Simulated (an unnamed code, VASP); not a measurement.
Two plane-wave programs on TiCo

The input INCAR:

```
PREC     = Accurate       # precision mode
ENCUT    = 520            # plane-wave cutoff, eV
EDIFF    = 1E-6           # SCF threshold, eV
ISMEAR   = 0              # smearing method
SIGMA    = 0.15           # smearing width, eV
LREAL    = F              # projectors in reciprocal space
LASPH    = T              # aspherical terms in the spheres
NELM     = 150            # most SCF steps
ALGO     = Normal         # electronic algorithm
ISIF     = 2              # what is computed and relaxed
LWAVE    = F              # write WAVECAR
LCHARG   = F              # write CHGCAR
ISPIN    = 2              # spin polarisation
MAGMOM   = 0 0.6          # initial moments
LORBIT   = 11             # projections on sites
LMAXMIX  = 4              # l up to which the mixer works
GGA      = PE             # functional
NBANDS   = 22             # bands
```

The input KPOINTS:

```
regular mesh
0
Gamma
  16 16 16
```

The input POSCAR:

```
TiCo
1.0
    2.9861109900      0.0000000000      0.0000000000
    0.0000000000      2.9861109900      0.0000000000
    0.0000000000      0.0000000000      3.1055554296
Ti Co
1 1
Direct
    0.0000000000      0.0000000000      0.0000000000
    0.5000000000      0.5000000000      0.5000000000
```

Input for the unnamed code:

```yaml
crystal:
  lattice:
    - [2.98611099, 0.0, 0.0]
    - [0.0, 2.98611099, 0.0]
    - [0.0, 0.0, 3.1055554296]
  atoms:
    - { symbol: Ti, position: [0.0, 0.0, 0.0] }
    - { symbol: Co, position: [0.5, 0.5, 0.5], spin: 0.6 }
basis:
  ecutwfc: 420
kpoints:
  mp_grid: { grid: [16, 16, 16] }
hamiltonian:
  xc: pbe
scf:
  occupations: { method: gaussian, width: 0.15 }
output:
  forces: true
  stress: true
  eigenvalues: true
  populations: true
magnetization:
  spin_polarized: true
```

Change from the starting cell: strain +0.0400 x Voigt [0, 0, 1, 0, 0, 0], atoms carried along.

Alike in both runs: task single point; functional PBE; k mesh 16 × 16 × 16; occupations gaussian, width 0.15 eV; collinear spin.

```csv
,VASP,unnamed code
version,VASP 6.6.1,unnamed code
potentials or method,"VASP PAW PBE potentials, release 64 (Ti_sv, Co)","scalar-relativistic, plane waves, PAW"
plane-wave cutoff (eV),520,420
valence electrons in the cell,21,29
```

|  | VASP | unnamed code | unnamed code less VASP |
| --- | --- | --- | --- |
| gap on the k mesh at the Fermi level (eV) | none | none | - |
| pressure (GPa) | -6.6 | -6.1 | +0.43 |
| traceless stress, the component that is largest in VASP (GPa) | -3.20 | -3.37 | -0.168 |
| net moment per atom (μB) | 0.43 | 0.44 | +0.008 |
| size of the moment on the site where the two differ most (μB) | 0.98 | 1.02 | +0.040 |

Site moments also hang on the region over which each program counts them. A gap of «none» marks a metal or a gap that the smearing closes. The functional is the same, so the differences come from potentials, cutoffs and numerics. VASP's potentials hold 21 valence electrons a cell and the unnamed code's 29, so a difference there can come from the potentials and not from the codes.

Cost of the runs:

- unnamed code: 35 s of wall time on 1 thread of an Arm Neoverse V2, started by `dft run input.yaml --threads 1 --pin off --max-ram 2560MiB --backend cpu --events-out ev --progress --plain --runs-dir out`.

Each time is that of a single run on a host shared with other jobs, which can slow it. A run may also have computed things that aren't shown. The unnamed code was a development build.
